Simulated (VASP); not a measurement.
The system is BaHfO3.

```
CELL_PARAMETERS angstrom
4.17706 0.00000 0.00000
0.00000 4.17706 0.00000
0.00000 0.00000 4.00998
ATOMIC_POSITIONS crystal
Ba 0.00000 0.00000 0.00000
Hf 0.50000 0.50000 0.50000
O 0.50000 0.50000 0.00000
O 0.50000 0.00000 0.50000
O 0.00000 0.50000 0.50000
```

This cell differs from its parent crystal: uniaxial z strain -4.0%.

Program: VASP 6.6.1. Alike in all runs: task single point; potentials or basis VASP PAW PBE potentials, release 64 (Ba_sv, Hf_pv, O); no spin polarisation; cell as given; cutoff (eV) 520.

Task: Order these runs on this cell by their band gap on the k mesh, lowest first.
A. level PBE; k mesh 6 × 6 × 6; smearing fermi-dirac 0.02 eV
B. level HSE06; k mesh 4 × 4 × 4; smearing gaussian 0.01 eV; grid for exact exchange (PRECFOCK) Fast; share of exact exchange 0.25; screening parameter 0.2079 1/Å
C. level r2SCAN; k mesh 6 × 6 × 6; smearing gaussian 0.01 eV

Result: A (3.47 eV), C (4.01 eV), B (4.95 eV).

Caveats: spin-orbit coupling is left out, which moves the levels of the heavy elements.

A k mesh can miss the band edges.

Timing: 3 timed runs behind this (inputs of 5 atoms) took 30 s to 14 min of wall time each, on 1 to 4 MPI ranks of Intel Xeon 6975P-C (Granite Rapids) or Intel Xeon Platinum 8375C (Ice Lake). The hosts were shared, so the times are rough.
